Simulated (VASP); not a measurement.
Write the native input for VASP 6.6.1 that does the following.

- Task: single point
- Functional: PBE
- Dispersion: D3(BJ)
- Potentials or basis: VASP PAW PBE potentials, release 64 (H, C)
- Cutoff: 520 eV
- k mesh: 1 × 1 × 1
- Occupations: fermi-dirac, width 0.05 eV
- Spin: no spin polarisation
- Dipole correction: no
- Further INCAR settings: LREAL = Auto; ALGO = Normal; EDIFF = 1e-06; NBANDS = 58

The structure of H4C lies in POSCAR:

```
H4C
1.0
    7.8729940000      0.0000000000      0.0000000000
    0.0000000000      7.8729940000      0.0000000000
    0.0000000000      0.0000000000      7.8729940000
H C
32 8
Direct
    0.0692112810      0.9806307486      0.5176937770
    0.1414074493      0.9617179945      0.5771501922
    0.1811000999      0.0653880849      1.0514297356
    0.1096025222      0.0841611209      1.1039510509
    0.7236510024      0.3603838641      0.2591136231
    0.7332153435      0.4435415548      0.1958340118
    0.6188115982      0.3332150386      0.7697452837
    0.6102760906      0.4321989830      0.7545541125
    0.9575137489      0.5087391150      0.6261785542
    0.8436942795      0.5015118772      0.7842886709
    1.0561166438      0.5109619034      0.8434656498
    0.8332789279      0.2359712201      0.6497782165
    1.0565357982      0.2188112934      0.6686909707
    0.9262803960      0.1914392415      0.8321484813
    0.7262294370     -0.2011814057      0.8875530707
    0.5183542627     -0.2705705098      0.8347142142
    0.6336090184     -0.1055633981      0.6869178358
    0.3776072991      0.0491553785      0.8205518765
    0.4218217364     -0.0378636133      1.0049417032
    0.5868034448      0.1089293349      0.9052718699
    0.8708631049      0.8910587256      0.3290107931
    0.7514168053      0.7351586957      0.2100090512
    0.8125879430      0.9535000281      0.1387909098
    0.4812654500      0.8721840764      0.2962024358
    0.6079008824      0.8248450335      0.4517849245
    0.5889627250      1.0489402126      0.3881623687
    0.1177442787      0.5868796547      0.2555698633
    0.1822686515      0.6105682286      0.4616414035
    0.2568273264      0.7426399664      0.3017149511
    0.4648168156      0.4520516591      0.3765530623
    0.3480251604      0.3440241413      0.2414964371
    0.4726537325      0.5213899566      0.1565605156
    0.9636994516      0.4580087321      0.7471109466
    0.9451550452      0.2683858263      0.7330248188
    0.6059067237     -0.1503367080      0.8206407880
    0.4954023844      0.0038231961      0.9024902089
    0.7554051229      0.8758040461      0.2484950452
    0.5839328723      0.9248451098      0.3636608894
    0.2351456130      0.6090567324      0.3343581870
    0.3850123600      0.4897755543      0.2682969147
```

These files were run (other wordings do the same):

INCAR

```
SYSTEM = H4C
PREC = Accurate
ENCUT = 520
EDIFF = 1E-6
ISMEAR = -1
SIGMA = 0.05
LREAL = Auto
LASPH = .TRUE.
NELM = 60
ALGO = Normal
ISIF = 2
LWAVE = .FALSE.
LCHARG = .TRUE.
GGA = PE
IVDW = 12
LELF = .TRUE.
LVHAR = .TRUE.
NBANDS = 58
```

KPOINTS

```
Automatic mesh
0
G
  1 1 1
  0 0 0
```

Potentials or basis: VASP PAW PBE potentials, release 64 (H, C).

Launch:

```console
$ cat potpaw_PBE.64/H/POTCAR potpaw_PBE.64/C/POTCAR > POTCAR
$ mpirun -np 1 vasp_gam > vasp.out
```

Results of the run:

```yaml
Pressure: -0.9 GPa
Largest_force: 6.862 eV/Å
Band_gap_on_the_k_mesh: 6.54 eV
Dispersion_energy_per_atom: -0.028 eV
```

Caveat: the k points lie up to 0.80 Å⁻¹ apart.

Run time: 35 s on 1 thread of Intel(R) Xeon(R) 6975P-C (Granite Rapids), with other jobs on the host, peak memory 0.47 GiB.
